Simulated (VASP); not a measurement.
# Ca (Fm-3m) in VASP: notebook

The runs below take Ca through single point, relaxation of volume and atoms at fixed shape, with PBEsol.

Everything below comes from runs of VASP 6.6.1. Logs are shortened: lines on timing, memory, paths and dates and some standing lists are left out, and cuts for length are marked.

### 1 The cell of the first run

The structure is cubic, space group Fm-3m (No. 225). Conventional cell: a = 5.460 Å, b = 5.460 Å, c = 5.460 Å, α = 90.00°, β = 90.00°, γ = 90.00°. Within 5.1 Å of Ca (site symmetry m-3m) lie 12 Ca at 3.86 Å.

### 2 Single point, PBEsol

INCAR

```
SYSTEM = Ca
  PREC = Accurate
  ENCUT = 500
  EDIFF = 1E-6
  ISMEAR = -1
  SIGMA = 0.05
  LREAL = .FALSE.
  LASPH = .TRUE.
  NELM = 120
  ALGO = Normal
  ISIF = 2
  LWAVE = .FALSE.
  LCHARG = .TRUE.
  GGA = PS
  LELF = .TRUE.
  LVHAR = .TRUE.
  NBANDS = 11
  GGA_COMPAT = .FALSE.
```

KPOINTS

```
regular mesh
0
G
  7 7 7
  0 0 0
```

POSCAR

```
Ca
1.0
    0.0000000000      2.7300895322      2.7300895322
    2.7300895322      0.0000000000      2.7300895322
    2.7300895322      2.7300895322      0.0000000000
Ca
1
Direct
    0.0000000000      0.0000000000      0.0000000000
```

Potentials or basis: VASP PAW PBE potentials, release 64 (Ca_sv).

Run with:

```console
> cat potpaw_PBE.64/Ca_sv/POTCAR > POTCAR
> mpirun -np 1 vasp_std > vasp.out
```

OUTCAR:

```text
SYSTEM = Ca
   PREC = Accurate
   ENCUT = 500
   EDIFF = 1E-6
   ISMEAR = -1
   LREAL = .FALSE.
   LASPH = .TRUE.
   NELM = 120
   ISIF = 2
   GGA = PS

 ion  position               nearest neighbor table
   1  0.000  0.000  0.000-

  LATTYP: Found a face centered cubic cell.
 ALAT       =     5.4601790644

  Lattice vectors:

 A1 = (   0.0000000000,   2.7300895322,   2.7300895322)
 A2 = (   2.7300895322,   0.0000000000,   2.7300895322)
 A3 = (   2.7300895322,   2.7300895322,   0.0000000000)

Analysis of symmetry for initial positions (statically):
=====================================================================
 Subroutine PRICEL returns:
 Original cell was already a primitive cell.

 Routine SETGRP: Setting up the symmetry group for a
 face centered cubic supercell.

 Subroutine GETGRP returns: Found 48 space group operations
 (whereof 48 operations were pure point group operations)
 out of a pool of 48 trial point group operations.

The static configuration has the point symmetry O_h .

Analysis of symmetry for dynamics (positions and initial velocities):
=====================================================================
 Subroutine PRICEL returns:
 Original cell was already a primitive cell.

 Routine SETGRP: Setting up the symmetry group for a
 face centered cubic supercell.

 Subroutine GETGRP returns: Found 48 space group operations
 (whereof 48 operations were pure point group operations)
 out of a pool of 48 trial point group operations.

The dynamic configuration has the point symmetry O_h .

 Subroutine INISYM returns: Found 48 space group operations
 (whereof 48 operations are pure point group operations),
 and found     1 'primitive' translations

----------------------------------------------------------------------------------------

                                     Primitive cell

  volume of cell :      40.6968

  direct lattice vectors                    reciprocal lattice vectors
     0.000000000  2.730089532  2.730089532    -0.183144177  0.183144177  0.183144177
     2.730089532  0.000000000  2.730089532     0.183144177 -0.183144177  0.183144177
     2.730089532  2.730089532  0.000000000     0.183144177  0.183144177 -0.183144177

  length of vectors
     3.860929643  3.860929643  3.860929643     0.317215019  0.317215019  0.317215019

  position of ions in fractional coordinates (direct lattice)
     0.000000000  0.000000000  0.000000000

  ion indices of the primitive-cell ions
   primitive index   ion index
                 1           1

----------------------------------------------------------------------------------------

 KPOINTS: regular mesh

Automatic generation of k-mesh.
 Grid dimensions read from file:
 generate k-points for:    7    7    7

 Generating k-lattice:

  Cartesian coordinates                     Fractional coordinates (reciprocal lattice)
    -0.026163454  0.026163454  0.026163454     0.142857143  0.000000000  0.000000000
     0.026163454 -0.026163454  0.026163454     0.000000000  0.142857143  0.000000000
     0.026163454  0.026163454 -0.026163454     0.000000000  0.000000000  0.142857143

  Length of vectors
     0.045316431  0.045316431  0.045316431

  Shift w.r.t. Gamma in fractional coordinates (k-lattice)
     0.000000000  0.000000000  0.000000000

 Subroutine IBZKPT returns following result:
 ===========================================

 Found     20 irreducible k-points:

 Following reciprocal coordinates:
            Coordinates               Weight
  0.000000  0.000000  0.000000      1.000000
  0.142857  0.000000  0.000000      8.000000
  0.285714  0.000000  0.000000      8.000000
  0.428571  0.000000  0.000000      8.000000
  0.142857  0.142857  0.000000      6.000000
  0.285714  0.142857  0.000000     24.000000
[... 12 lines left out ...]
 -0.428571  0.428571  0.142857     24.000000
 -0.285714  0.428571  0.142857     24.000000
   k-points           NKPTS =     20   k-points in BZ     NKDIM =     20   number of bands    NBANDS=     11
   number of dos      NEDOS =    301   number of ions     NIONS =      1
   total plane-waves  NPLWV =  21952
   dimension x,y,z NGX =    28 NGY =   28 NGZ =   28
   dimension x,y,z NGXF=    56 NGYF=   56 NGZF=   56
   ions per type =               1
   NGX,Y,Z   is equivalent  to a cutoff of  12.06, 12.06, 12.06 a.u.
   NGXF,Y,Z  is equivalent  to a cutoff of  24.11, 24.11, 24.11 a.u.
 SYSTEM =  Ca
   PREC   = accura    normal or accurate (medium, high low for compatibility)
   ISTART =      0    job   : 0-new  1-cont  2-samecut
   ICHARG =      2    charge: 1-file 2-atom 10-const
   ISPIN  =      1    spin polarized calculation?
   LNONCOLLINEAR =      F non collinear calculations
   LSORBIT =      F    spin-orbit coupling
   LASPH  =      T    aspherical Exc in radial PAW
   ENCUT  =  500.0 eV  36.75 Ry    6.06 a.u.   7.04  7.04  7.04*2*pi/ulx,y,z
   NELM   =    120;   NELMIN=  2; NELMDL= -5     # of ELM steps
   EDIFF  = 0.1E-05   stopping-criterion for ELM
   LREAL  =      F    real-space projection
   EDIFFG = 0.1E-04   stopping-criterion for IOM
   NSW    =      0    number of steps for IOM
   IBRION =     -1    ionic relax: 0-MD 1-quasi-New 2-CG
   NFREE  =      0    steps in history (QN), initial steepest desc. (CG)
   ISIF   =      2    stress and relaxation
   ISYM   =      2    0-nonsym 1-usesym 2-fastsym
   POTIM  = 0.5000    time-step for ionic-motion
   TEBEG  =    0.0;   TEEND  =   0.0 temperature during run
   PSTRESS=    0.0 pullay stress
   NELECT =      10.0000    total number of electrons
   NUPDOWN=      -1.0000    fix difference up-down
   EMIN   =  10.00;   EMAX   =-10.00  energy-range for DOS
   EFERMI =   0.00;   METHOD = LEGACY
   ISMEAR =    -1;   SIGMA  =   0.05  broadening in eV -4-tet -1-fermi 0-gaus
   EFERMI_NEDOS =   21; number of points for ismear=-14 and -15
   IALGO  =     38    algorithm
   IMIX   =      4    mixing-type and parameters
     AMIX     =   0.40;   BMIX     =  1.00
     AMIX_MAG =   1.60;   BMIX_MAG =  1.00
  volume/ion in A,a.u.               =      40.70       274.64
  Fermi-wavevector in a.u.,A,eV,Ry     =   1.025387  1.937701 14.305426  1.051419
  Thomas-Fermi vector in A             =   2.159225
   LORBIT       =      0    0 simple, 1 ext, 2 COOP (PROOUT), +10 PAW based schemes
   GGA     = PS    functional components
   LHFCALC =     F    Hartree Fock is set to
   AEXX    =    0.0000 exact exchange contribution
   IVDW    =     0    specifies the selected vdW correction
   LEPSILON=     F    determine dielectric tensor
   LRPA    =     F    only Hartree local field effects (RPA)
 non-spin polarized calculation
  energy-cutoff  :      500.00
  volume of cell :       40.70
 maximum number of plane-waves:      1045
   NGX = 15   NGY = 15   NGZ = 15

 number of electron      10.0000000 magnetization

 number of electron       9.9999997 magnetization

 Free energy of the ion-electron system (eV)
  ---------------------------------------------------
  ext. energy  EPLUGINS =         0.00000000
  ---------------------------------------------------
  free energy    TOTEN  =        -2.14342082 eV

  energy without entropy =       -2.13253884  energy(sigma->0) =       -2.13797983

 E-fermi :   2.0519     XC(G=0):  -7.9275

 val. band max:        2.0006923938   @ k =  -0.4286   0.1429   0.0000
 cond. band min:       2.1171822589   @ k =  -0.2857   0.4286   0.1429
 fundamental gap:      0.1164898651
 Fermi energy:         2.0518645158

 k-point     1 :       0.0000    0.0000    0.0000
  band No.  band energies     occupation
      1     -39.7356      2.00000
      2     -20.7216      2.00000
      3     -20.7216      2.00000
      4     -20.7216      2.00000
      5      -2.0656      2.00000
      6       4.4013      0.00000
      7       4.4013      0.00000
      8       4.4013      0.00000
      9       5.5261      0.00000
     10       5.5261      0.00000
     11      11.3193      0.00000

 k-point     2 :       0.1429    0.0000    0.0000
  band No.  band energies     occupation
      1     -39.7324      2.00000
      2     -20.7524      2.00000
      3     -20.7258      2.00000
      4     -20.7258      2.00000
      5      -1.7093      2.00000
      6       4.0371      0.00000
      7       4.5170      0.00000
      8       4.5170      0.00000
      9       5.4382      0.00000
     10       5.4382      0.00000
     11      11.3404      0.00000

 k-point     3 :       0.2857    0.0000    0.0000
  band No.  band energies     occupation
      1     -39.7255      2.00000
      2     -20.8207      2.00000
      3     -20.7351      2.00000
      4     -20.7351      2.00000
      5      -0.7201      2.00000
      6       3.2358      0.00000
      7       4.5029      0.00000
      8       4.5029      0.00000
      9       5.6454      0.00000
     10       5.6454      0.00000
     11       9.1467      0.00000

 k-point     4 :       0.4286    0.0000    0.0000
  band No.  band energies     occupation
      1     -39.7198      2.00000
      2     -20.8746      2.00000
      3     -20.7426      2.00000
      4     -20.7426      2.00000
      5       0.6054      2.00000
      6       2.2499      0.03738
      7       4.3141      0.00000
      8       4.3141      0.00000
      9       6.1531      0.00000
     10       6.1531      0.00000
     11       7.6523      0.00000
[... 183 lines left out ...]
 k-point    18 :      -0.4286    0.2857    0.1429
  band No.  band energies     occupation
      1     -39.7163      2.00000
      2     -20.8513      2.00000
      3     -20.7922      2.00000
      4     -20.7591      2.00000
      5       1.3296      2.00000
      6       2.4584      0.00059
      7       3.3834      0.00000
      8       4.8474      0.00000
      9       5.9396      0.00000
     10       6.6420      0.00000
     11       7.5236      0.00000

 k-point    19 :      -0.4286    0.4286    0.1429
  band No.  band energies     occupation
      1     -39.7145      2.00000
      2     -20.8532      2.00000
      3     -20.7946      2.00000
      4     -20.7763      2.00000
      5       1.5687      1.99987
      6       2.6718      0.00001
      7       3.0350      0.00000
      8       5.3180      0.00000
      9       6.1848      0.00000
     10       6.6898      0.00000
     11       7.8234      0.00000

 k-point    20 :      -0.2857    0.4286    0.1429
  band No.  band energies     occupation
      1     -39.7140      2.00000
      2     -20.8331      2.00000
      3     -20.8234      2.00000
      4     -20.7737      2.00000
      5       2.1172      0.42619
      6       2.5865      0.00005
      7       2.8029      0.00000
      8       4.8812      0.00000
      9       6.2317      0.00000
     10       6.8469      0.00000
     11       7.5086      0.00000

------------------------ aborting loop because EDIFF is reached ----------------------------------------

  FORCE on cell =-STRESS in cart. coord.  units (eV):
  Direction    XX          YY          ZZ          XY          YZ          ZX
  --------------------------------------------------------------------------------------
  -------------------------------------------------------------------------------------
  Total       -0.0013962     -0.0013962     -0.0013962      0.0000000      0.0000000      0.0000000
  in kB       -0.0549671     -0.0549671     -0.0549671      0.0000000      0.0000000      0.0000000
  external PRESSURE =      -0.0549671 kB  Pullay stress =       0.0000000 kB

 VOLUME and BASIS-vectors are now :
 -----------------------------------------------------------------------------
  energy-cutoff  :      500.00
  volume of cell :       40.70
      direct lattice vectors                 reciprocal lattice vectors
     0.000000000  2.730089532  2.730089532    -0.183144177  0.183144177  0.183144177
     2.730089532  0.000000000  2.730089532     0.183144177 -0.183144177  0.183144177
     2.730089532  2.730089532  0.000000000     0.183144177  0.183144177 -0.183144177

 POSITION                                       TOTAL-FORCE (eV/Angst)
 -----------------------------------------------------------------------------------
      0.00000      0.00000      0.00000         0.000000     -0.000000      0.000000
 -----------------------------------------------------------------------------------
    total drift:                               -0.000000     -0.000000     -0.000000

  FREE ENERGIE OF THE ION-ELECTRON SYSTEM (eV)
  ---------------------------------------------------
  free  energy   TOTEN  =        -2.1434208179 eV

  energy  without entropy=       -2.1325388357  energy(sigma->0) =       -2.13797983
```

Run time: 8.6 s. Hardware: 1 thread of Intel Xeon (Emerald Rapids), shared host; peak memory 0.15 GiB.

Results:

| Quantity | Value |
| --- | --- |
| Free energy | -2.1434 eV |
| Pressure | 0.0 GPa |
| Band gap on the k mesh | zero (bands 5 and 6 overlap by 0.12 eV) |

Levels at points of the mesh, in eV from the Fermi level:
```tsv
k point	band 1	band 2	band 3	band 4	band 5	band 6	band 7	band 8	band 9	band 10
(0.00, 0.00, 0.00)	-41.79	-22.77	-22.77	-22.77	-4.12	2.35	2.35	2.35	3.47	3.47
```

Caveat: the PAW data sets were made with another functional, which shifts forces and pressure a little.

### 3 Relaxation of volume and atoms at fixed shape, PBEsol

This run uses another cell than the first one, of 43.63 Å³/atom.

INCAR

```
ALGO = Normal
EDIFF = 1E-7
EDIFFG = -0.02
ENCUT = 500
GGA = PS
GGA_COMPAT = F
IBRION = 2
ISIF = 8
ISMEAR = -1
LASPH = T
LCHARG = F
LREAL = F
LWAVE = F
NELM = 120
NELMIN = 4
NSW = 50
PREC = Accurate
SIGMA = 0.05
```

KPOINTS

```
k-points
0
Gamma
  7 7 7
```

POSCAR

```
Ca
1.0
    0.0000000000      2.7942000000      2.7942000000
    2.7942000000      0.0000000000      2.7942000000
    2.7942000000      2.7942000000      0.0000000000
Ca
1
Direct
    0.0000000000      0.0000000000      0.0000000000
```

Potentials or basis: VASP PAW PBE potentials, release 64 (Ca_sv).

Run with:

```console
> cat potpaw_PBE.64/Ca_sv/POTCAR > POTCAR
> mpirun -np 1 vasp_std > vasp.out
```

It took 21 s on 1 thread of Intel Xeon 8481C, shared host; peak memory 0.17 GiB.

The run converged. Its results:

| Item | Value |
| --- | --- |
| Free energy | -2.1440 eV |
| Relaxed volume | 40.79 Å³/atom |
| Relaxed cell | a = 3.864 Å, b = 3.864 Å, c = 3.864 Å, α = 60.00°, β = 60.00°, γ = 60.00° |
| Space group after relaxing (to 0.1 Å) | Fm-3m (No. 225) |
| Energy gained by relaxing | 10.7 meV/atom |
| Ionic steps | 3 |
| Pressure after relaxing | 0.0 GPa |
| Band gap on the k mesh | zero (bands 5 and 6 overlap by 0.12 eV) |

Step by step:
| step | energy change (eV) | largest force (eV/Å) | pressure (GPa) | volume (Å³) |
| --- | --- | --- | --- | --- |
| 1 | 0.0000 | 0.0000 | -1.12 | 43.63 |
| 2 | -0.0094 | 0.0000 | -0.43 | 41.73 |
| 3 | -0.0107 | 0.0000 | -0.03 | 40.79 |

Final structure:
```yaml
crystal:
  lattice:
    - [0.00000, 2.73211, 2.73211]
    - [2.73211, 0.00000, 2.73211]
    - [2.73211, 2.73211, 0.00000]
  atoms:
    - { symbol: Ca, position: [0.00000, 0.00000, 0.00000] }
```

Levels at points of the mesh, in eV from the Fermi level:
| k point | band 1 | band 2 | band 3 | band 4 | band 5 | band 6 | band 7 | band 8 | band 9 |
| --- | --- | --- | --- | --- | --- | --- | --- | --- | --- |
| (0.00, 0.00, 0.00) | -41.79 | -22.78 | -22.78 | -22.78 | -4.11 | 2.35 | 2.35 | 2.35 | 3.47 |

Caveat: the PAW data sets were made with another functional, which shifts forces and pressure a little.

The gap in the log of VASP goes by the Fermi energy; the results here count the filled bands.